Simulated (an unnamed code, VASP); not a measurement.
Two plane-wave programs on PbW2

```
Pb W
1.0
     4.64279    0.00000    0.00000
    -2.32140    4.02077    0.00000
     0.00000    0.00000    3.12363
Pb W
1 2
Direct
  0.00000 0.00000 0.77486
  0.33333 0.66667 0.27508
  0.66667 0.33333 0.27508
```

Alike in both runs: functional PBE; k mesh 5 × 5 × 5; occupations gaussian, width 0.2 eV; no spin polarisation.

The unnamed code relaxed the structure, and its values are those at the end. VASP's run is a single point on that final structure, the one shown.

|  | VASP | unnamed code |
| --- | --- | --- |
| version | VASP 6.6.1 | unnamed code |
| potentials or method | VASP PAW PBE potentials, release 64 (Pb_d, W_sv) | scalar-relativistic, plane waves, PAW |
| plane-wave cutoff (eV) | 500 | 420 |
| valence electrons in the cell | 42 | 42 |

|  | VASP | unnamed code | unnamed code less VASP |
| --- | --- | --- | --- |
| gap on the k mesh at the Fermi level (eV) | none | none | - |
| pressure (GPa) | 0.1 | -0.1 | -0.20 |

A gap of «none» marks a metal or a gap that the smearing closes. The functional is the same, so the differences come from potentials, cutoffs and numerics.

The k mesh is coarse, so the values compare programs but aren't converged. Neither program's run includes spin-orbit coupling.

How long it took:

|  | unnamed code | VASP |
| --- | --- | --- |
| wall time | 27 s | not given |
| run on | 1 thread | 1 core |
| processor | Arm Neoverse V1 | Intel Xeon (Emerald Rapids) |
| launch command | `dft run input.yaml --threads 1 --pin off --max-ram 2560MiB --backend cpu --events-out ev --progress --plain --runs-dir out` | `mpirun -np 1 vasp_std > vasp.out` |

Each time is that of a single run on a host shared with other jobs, which can slow it. The unnamed code's time covers its whole relaxation, of 8 steps. The unnamed code was a development build. These times show the scale of the cost.
